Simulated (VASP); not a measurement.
# Si2S (P6_3/mmc) in VASP: further runs, part 2 of 2

VASP 6.6.1. Earlier steps stand in the parts before.

## Step 5: Relaxation of cell and atoms, PBE

This run uses another cell than the first one, of 16.26 Å³/atom, 1.613 times its volume.

File INCAR:

```
SYSTEM = Si2S
  PREC = Accurate
  ENCUT = 600
  EDIFF = 1E-7
  ISMEAR = 0
  SIGMA = 0.1
  LREAL = .FALSE.
  LASPH = .TRUE.
  NELM = 100
  ALGO = Normal
  ISIF = 3
  LWAVE = .FALSE.
  LCHARG = .FALSE.
  GGA = PE
  IBRION = 2
  NSW = 80
  EDIFFG = -0.01
```

File KPOINTS:

```
Automatic mesh
0
G
  12 12 4
  0 0 0
```

File POSCAR:

```
Si2S
1.0
    3.4168955012      0.0000000000      0.0000000000
   -1.7084477506      2.9591183062      0.0000000000
    0.0000000000      0.0000000000      9.6460445830
Si S
4 2
Direct
    0.6666666667      0.3333333333      0.9267533914
    0.3333333333      0.6666666667      0.4267533914
    0.6666666667      0.3333333333      0.5732466086
    0.3333333333      0.6666666667      0.0732466086
    0.0000000000      0.0000000000      0.7500000000
    0.0000000000      0.0000000000      0.2500000000
```

Potentials or basis: VASP PAW PBE potentials, release 64 (Si, S).

The run is started by

```bash
$ cat potpaw_PBE.64/Si/POTCAR potpaw_PBE.64/S/POTCAR > POTCAR
$ mpirun -np 1 vasp_std > vasp.out
```

OUTCAR:

```text
SYSTEM = Si2S
   PREC = Accurate
   ENCUT = 600
   EDIFF = 1E-7
   ISMEAR = 0
   LREAL = .FALSE.
   LASPH = .TRUE.
   NELM = 100
   ISIF = 3
   GGA = PE
   IBRION = 2
   NSW = 80
   EDIFFG = -0.01

 ion  position               nearest neighbor table
   1  0.667  0.333  0.927-   4 2.43   4 2.43   4 2.43   5 2.61   5 2.61   5 2.61
   2  0.333  0.667  0.427-   3 2.43   3 2.43   3 2.43   6 2.61   6 2.61   6 2.61
   3  0.667  0.333  0.573-   2 2.43   2 2.43   2 2.43   5 2.61   5 2.61   5 2.61
   4  0.333  0.667  0.073-   1 2.43   1 2.43   1 2.43   6 2.61   6 2.61   6 2.61
   5  0.000  0.000  0.750-   1 2.61   3 2.61   1 2.61   3 2.61   1 2.61   3 2.61
   6  0.000  0.000  0.250-   2 2.61   4 2.61   2 2.61   4 2.61   2 2.61   4 2.61

  LATTYP: Found a hexagonal cell.
 ALAT       =     3.4168955012
 C/A-ratio  =     2.8230434848

  Lattice vectors:

 A1 = (   3.4168955012,   0.0000000000,   0.0000000000)
 A2 = (  -1.7084477506,   2.9591183062,   0.0000000000)
 A3 = (   0.0000000000,   0.0000000000,   9.6460445830)

Analysis of symmetry for initial positions (statically):
=====================================================================
 Subroutine PRICEL returns:
 Original cell was already a primitive cell.

 Routine SETGRP: Setting up the symmetry group for a
 hexagonal supercell.

 Subroutine GETGRP returns: Found 24 space group operations
 (whereof 12 operations were pure point group operations)
 out of a pool of 24 trial point group operations.

The static configuration has the point symmetry D_3d.
 The point group associated with its full space group is D_6h.

Analysis of symmetry for dynamics (positions and initial velocities):
=====================================================================
 Subroutine PRICEL returns:
 Original cell was already a primitive cell.

 Routine SETGRP: Setting up the symmetry group for a
 hexagonal supercell.

 Subroutine GETGRP returns: Found 24 space group operations
 (whereof 12 operations were pure point group operations)
 out of a pool of 24 trial point group operations.

The dynamic configuration has the point symmetry D_3d.
 The point group associated with its full space group is D_6h.

 Subroutine INISYM returns: Found 24 space group operations
 (whereof 12 operations are pure point group operations),
 and found     1 'primitive' translations

----------------------------------------------------------------------------------------

                                     Primitive cell

  volume of cell :      97.5311

  direct lattice vectors                    reciprocal lattice vectors
     3.416895501  0.000000000  0.000000000     0.292663325  0.168969250  0.000000000
    -1.708447751  2.959118306  0.000000000     0.000000000  0.337938499  0.000000000
     0.000000000  0.000000000  9.646044583     0.000000000  0.000000000  0.103669436

  length of vectors
     3.416895501  3.416895501  9.646044583     0.337938499  0.337938499  0.103669436

  position of ions in fractional coordinates (direct lattice)
     0.666666667  0.333333333  0.926753391
     0.333333333  0.666666667  0.426753391
     0.666666667  0.333333333  0.573246609
     0.333333333  0.666666667  0.073246609
     0.000000000  0.000000000  0.750000000
     0.000000000  0.000000000  0.250000000

  ion indices of the primitive-cell ions
[... 62 lines left out ...]
   number of dos      NEDOS =    301   number of ions     NIONS =      6
   total plane-waves  NPLWV =  62720
   dimension x,y,z NGX =    28 NGY =   28 NGZ =   80
   dimension x,y,z NGXF=    56 NGYF=   56 NGZF=  160
   ions per type =               4   2
   NGX,Y,Z   is equivalent  to a cutoff of  13.62, 13.62, 13.79 a.u.
   NGXF,Y,Z  is equivalent  to a cutoff of  27.25, 27.25, 27.58 a.u.
 SYSTEM =  Si2S
   PREC   = accura    normal or accurate (medium, high low for compatibility)
   ISTART =      0    job   : 0-new  1-cont  2-samecut
   ICHARG =      2    charge: 1-file 2-atom 10-const
   ISPIN  =      1    spin polarized calculation?
   LNONCOLLINEAR =      F non collinear calculations
   LSORBIT =      F    spin-orbit coupling
   LASPH  =      T    aspherical Exc in radial PAW
   ENCUT  =  600.0 eV  44.10 Ry    6.64 a.u.   6.82  6.82 19.27*2*pi/ulx,y,z
   NELM   =    100;   NELMIN=  2; NELMDL= -5     # of ELM steps
   EDIFF  = 0.1E-06   stopping-criterion for ELM
   LREAL  =      F    real-space projection
   EDIFFG = -.1E-01   stopping-criterion for IOM
   NSW    =     80    number of steps for IOM
   IBRION =      2    ionic relax: 0-MD 1-quasi-New 2-CG
   NFREE  =      1    steps in history (QN), initial steepest desc. (CG)
   ISIF   =      3    stress and relaxation
   ISYM   =      2    0-nonsym 1-usesym 2-fastsym
   POTIM  = 0.5000    time-step for ionic-motion
   TEBEG  =    0.0;   TEEND  =   0.0 temperature during run
   PSTRESS=    0.0 pullay stress
   NELECT =      28.0000    total number of electrons
   NUPDOWN=      -1.0000    fix difference up-down
   EMIN   =  10.00;   EMAX   =-10.00  energy-range for DOS
   EFERMI =   0.00;   METHOD = LEGACY
   ISMEAR =     0;   SIGMA  =   0.10  broadening in eV -4-tet -1-fermi 0-gaus
   EFERMI_NEDOS =   21; number of points for ismear=-14 and -15
   IALGO  =     38    algorithm
   IMIX   =      4    mixing-type and parameters
     AMIX     =   0.40;   BMIX     =  1.00
     AMIX_MAG =   1.60;   BMIX_MAG =  1.00
  volume/ion in A,a.u.               =      16.26       109.70
  Fermi-wavevector in a.u.,A,eV,Ry     =   1.079973  2.040854 15.869055  1.166343
  Thomas-Fermi vector in A             =   2.215952
   LORBIT       =      0    0 simple, 1 ext, 2 COOP (PROOUT), +10 PAW based schemes
   GGA     = PE    functional components
   LHFCALC =     F    Hartree Fock is set to
   AEXX    =    0.0000 exact exchange contribution
   IVDW    =     0    specifies the selected vdW correction
   LEPSILON=     F    determine dielectric tensor
   LRPA    =     F    only Hartree local field effects (RPA)
 conjugate gradient relaxation of ions
 non-spin polarized calculation
 Gauss-broadening in eV      SIGMA  =   0.10
  energy-cutoff  :      600.00
  volume of cell :       97.53
 maximum number of plane-waves:      3279
 NGX is ok and might be reduce to    28
   NGX = 13   NGY = 13   NGZ = 39

--------------------------------------- Ionic step        1  -------------------------------------------

 number of electron      27.9999997 magnetization

 Free energy of the ion-electron system (eV)
  ---------------------------------------------------
  ext. energy  EPLUGINS =         0.00000000
  ---------------------------------------------------
  free energy    TOTEN  =       -28.25521473 eV

  energy without entropy =      -28.24383193  energy(sigma->0) =      -28.24952333

------------------------ aborting loop because EDIFF is reached ----------------------------------------

  FORCE on cell =-STRESS in cart. coord.  units (eV):
  Direction    XX          YY          ZZ          XY          YZ          ZX
  --------------------------------------------------------------------------------------
  -------------------------------------------------------------------------------------
  Total        0.0496012      0.0496012     -0.1359587      0.0000000      0.0000000      0.0000000
  in kB        0.8148151      0.8148151     -2.2334398      0.0000000      0.0000000      0.0000000
  external PRESSURE =      -0.2012699 kB  Pullay stress =       0.0000000 kB
[... 147 lines left out ...]
--------------------------------------- Ionic step        5  -------------------------------------------

 number of electron      27.9999996 magnetization

 Free energy of the ion-electron system (eV)
  ---------------------------------------------------
  ext. energy  EPLUGINS =         0.00000000
  ---------------------------------------------------
  free energy    TOTEN  =       -28.25551165 eV

  energy without entropy =      -28.24384543  energy(sigma->0) =      -28.24967854

 E-fermi :   8.2642     XC(G=0): -10.6482

 val. band max:        8.2204548366   @ k =   0.2500   0.0000   0.2500
 cond. band min:       8.2922164725   @ k =   0.3333   0.2500   0.2500
 fundamental gap:      0.0717616359
 Fermi energy:         8.2641532672

 k-point     1 :       0.0000    0.0000    0.0000
  band No.  band energies     occupation
      1      -7.3871      2.00000
      2      -6.9029      2.00000
      3      -3.9691      2.00000
      4      -1.6643      2.00000
      5       0.3162      2.00000
      6       5.0085      2.00000
[... 481 lines left out ...]
      5       1.1665      2.00000
      6       1.3029      2.00000
[... 10 lines left out ...]
     17       9.4081      0.00000
     18      10.2366      0.00000

 [... further k-points ...]

------------------------ aborting loop because EDIFF is reached ----------------------------------------

  FORCE on cell =-STRESS in cart. coord.  units (eV):
  Direction    XX          YY          ZZ          XY          YZ          ZX
  --------------------------------------------------------------------------------------
  -------------------------------------------------------------------------------------
  Total       -0.0282403     -0.0282403     -0.0380527      0.0000000      0.0000000      0.0000000
  in kB       -0.4630506     -0.4630506     -0.6239426      0.0000000      0.0000000      0.0000000
  external PRESSURE =      -0.5166813 kB  Pullay stress =       0.0000000 kB
[... 21 lines left out ...]
  FREE ENERGIE OF THE ION-ELECTRON SYSTEM (eV)
  ---------------------------------------------------
  free  energy   TOTEN  =       -28.2555116536 eV

  energy  without entropy=      -28.2438454285  energy(sigma->0) =      -28.24967854

 reached required accuracy - stopping structural energy minimisation
```

It took 2.3 min on 1 thread of Intel Xeon 6975P-C (Granite Rapids), shared host; peak memory 0.3 GiB.

Results:

| Item | Value |
| --- | --- |
| Free energy | -28.2555 eV |
| Relaxed volume | 16.29 Å³/atom |
| Relaxed cell | a = 3.425 Å, b = 3.425 Å, c = 9.620 Å, α = 90.00°, β = 90.00°, γ = 120.00° |
| Space group after relaxing (to 0.05 Å) | P6_3/mmc (No. 194) |
| Energy gained by relaxing | 0.0 meV/atom |
| Ionic steps | 5 |
| Pressure after relaxing | -0.1 GPa |
| Largest force after relaxing | 0.005 eV/Å |
| Band gap on the k mesh | zero (band 14 reaches 9.58 eV, above the bottom of band 15 at 6.72 eV) |

Forces on the atoms (eV/Å):
```
Si   0.000  0.000  0.005
Si   0.000  0.000  0.005
Si   0.000  0.000 -0.005
Si   0.000  0.000 -0.005
S    0.000  0.000  0.000
S    0.000  0.000  0.000
```

The path:
```csv
step,energy change (eV),largest force (eV/Å),pressure (GPa),volume (Å³)
1,0.0000,0.0020,-0.02,97.53
2,-0.0001,0.0122,0.03,97.50
3,-0.0001,0.0176,0.05,97.49
4,-0.0002,0.0139,0.02,97.56
5,-0.0003,0.0054,-0.05,97.71
```

Final structure:
```
CELL_PARAMETERS angstrom
3.42469 0.00000 0.00000
-1.71234 2.96587 0.00000
0.00000 0.00000 9.62008
ATOMIC_POSITIONS crystal
Si 0.66667 0.33333 0.92704
Si 0.33333 0.66667 0.42704
Si 0.66667 0.33333 0.57296
Si 0.33333 0.66667 0.07296
S 0.00000 0.00000 0.75000
S 0.00000 0.00000 0.25000
```

## Step 6: Overview

| task | cell | k mesh | cutoff (eV) | gap on the mesh (eV) | pressure (GPa) | largest force (eV/Å) |
| --- | --- | --- | --- | --- | --- | --- |
| single point | a = 2.716, b = 2.716, c = 9.463 Å, angles 90.0, 90.0, 120.0°, 6 atoms | 6 × 6 × 2 | 520 | none | 96.2 | 5.46 |
| single point | a = 3.424, b = 3.424, c = 9.619 Å, angles 90.0, 90.0, 120.0°, 6 atoms | 12 × 12 × 4 | 520 | none | 0.0 | 0.01 |
| relaxation of cell and atoms | relaxed from a = 3.417, b = 3.417, c = 9.646 Å, angles 90.0, 90.0, 120.0°, 6 atoms | 12 × 12 × 4 | 600 | none | -0.1 | 0.01 |

Alike in all rows: level PBE; potentials or basis VASP PAW PBE potentials, release 64 (Si, S); no spin polarisation; smearing gaussian 0.1 eV.

Caveats: some runs use coarse meshes; forces of over 1 eV/Å act on the atoms, so gaps and moduli don't describe the material at rest (some runs).

Total energies depend on the potentials used, so only differences within one code and one set of settings carry meaning.
